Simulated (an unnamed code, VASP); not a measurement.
**One calculation of WSe2, two programs**

```
CELL_PARAMETERS angstrom
3.77083 0.00000 0.00000
-1.88542 2.41373 0.00000
0.00000 0.00000 7.00562
ATOMIC_POSITIONS crystal
W 0.00000 0.00000 0.00000
Se 0.33333 0.66667 0.24055
Se 0.33333 0.66667 0.75945
```

Change from the starting cell: strain +e along x and -e along y +0.1500, strain +e along z and -e/2 along x and y +0.0000.

Alike in both runs: task single point; functional PBE; dispersion D3(BJ); k mesh 9 × 9 × 4; occupations gaussian, width 0.05 eV; no spin polarisation.

|  | VASP | unnamed code |
| --- | --- | --- |
| version | VASP 6.6.1 | unnamed code |
| potentials or method | VASP PAW PBE potentials, release 64 (W_sv, Se) | scalar-relativistic, plane waves, PAW |
| plane-wave cutoff (eV) | 520 | 420 |
| valence electrons in the cell | 26 | 46 |

The unnamed code gave:

| Quantity | Value |
| --- | --- |
| gap on the k mesh at the Fermi level (eV) | 0.53 |
| least direct gap on the mesh (eV) | 0.79 |
| pressure (GPa) | 8.8 |
| traceless stress, the component that is largest in VASP (GPa) | 19.34 |
| rms of the force components (eV/Å) | 1.543 |

Problem. Estimate VASP's values.

Solution. gap on the k mesh at the Fermi level (eV): 0.52; least direct gap on the mesh (eV): 0.79; pressure (GPa): 9.1; traceless stress, the component that is largest in VASP (GPa): 19.32; rms of the force components (eV/Å): 1.560.

Atom by atom the forces differ by 0.028 eV/Å (rms over components). VASP's potentials hold 26 valence electrons a cell and the unnamed code's 46, so a difference there can come from the potentials and not from the codes.

Neither program's run includes spin-orbit coupling.

How long it took:

- unnamed code: 24 s of wall time on 1 thread of an Arm Neoverse N1, started by `dft run input.yaml --threads 1 --pin off --max-ram 2048MiB --backend cpu --events-out ev --progress --plain --runs-dir out`.

Each run was timed once on a host shared with other jobs, which can slow it. A time includes anything else that the run computed. The unnamed code was a development build. These times show the scale of the cost.
